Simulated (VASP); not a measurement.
Here is a VASP 6.6.1 calculation.

INCAR

```
SYSTEM = Ge
PREC = Accurate
ENCUT = 500
EDIFF = 1E-6
ISMEAR = 0
SIGMA = 0.1
LREAL = .False.
LASPH = .True.
NELM = 120
ALGO = Normal
ISIF = 2
LWAVE = .False.
LCHARG = .True.
GGA = PS
LELF = .True.
LVHAR = .True.
ISYM = 0
NBANDS = 13
GGA_COMPAT = .False.
```

Contents of KPOINTS:

```
Automatic mesh
0
Gamma
  18 18 18
  0.5 0.5 0.5
```

File POSCAR:

```
Ge
1.0
    0.0000000000      2.1018018363      2.1018018363
    2.1018018363      0.0000000000      2.1018018363
    2.1018018363      2.1018018363      0.0000000000
Ge
1
Direct
    0.0000000000      0.0000000000      0.0000000000
```

Potentials or basis: VASP PAW PBE potentials, release 64 (Ge_d).

The run is started by

```console
$ cat potpaw_PBE.64/Ge_d/POTCAR > POTCAR
$ mpirun -np 1 vasp_std > vasp.out
```

(1) What does it give for the pressure?

(2) Predict the band gap on the k mesh.

## Answers

(1) -0.2 GPa.

(2) zero (bands 7 and 8 overlap by 11.09 eV).

Caveat: the PAW data sets were made with another functional, which shifts forces and pressure a little.

Run time: the PBEsol single point behind this needed 42 min of wall time on one MPI rank of virtual AMD Turin. The host was shared, so the time is rough.
